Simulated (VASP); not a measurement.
P, a sheet with vacuum:

```
P
1.0
    -3.31640    0.00000    0.00000
     0.00000    0.00000   -4.37930
     0.00000  -18.13080    0.00000
P
4
Cartesian
  0.0000 -10.1308 -1.8363
  -1.6582 -10.1308 -0.3533
  0.0000 -8.0000 -2.5430
  -1.6582 -8.0000 -4.0260
```

Base run:

- Program: VASP 6.6.1
- Functional: PBE
- Potentials or basis: VASP PAW PBE potentials, release 64 (P)
- Cutoff: 400 eV
- k mesh: 10 × 8 × 1
- Occupations: gaussian, width 0.03 eV
- Spin: no spin polarisation

Its results: band gap on the k mesh 0.70 eV; largest force 0.044 eV/Å.

**Question.** The run is repeated on the same cell with these changes: functional from PBE to r2SCAN; cutoff from 400 eV to 440 eV; further incar settings from ALGO = Normal; EDIFF = 1e-06; NBANDS = 18; NELMDL = -8 to ALGO = Normal; EDIFF = 1e-06; NBANDS = 18. What comes out?

**Answer.** Band gap on the k mesh 0.87 eV; largest force 0.372 eV/Å.

Caveats: the PAW data sets were made with another functional, which shifts forces and pressure a little (at least some runs).

A k mesh can miss the band edges.

Wall times with 4 atoms in the input: PBE single point, 89 s; r2SCAN single point, 5.1 min. They ran on one MPI rank of Intel Xeon Platinum 8488C (Sapphire Rapids). Launch command: `mpirun -np 1 vasp_std > vasp.out`. Each time covers all that its run computed. The hosts were shared with other jobs, which can slow a run.
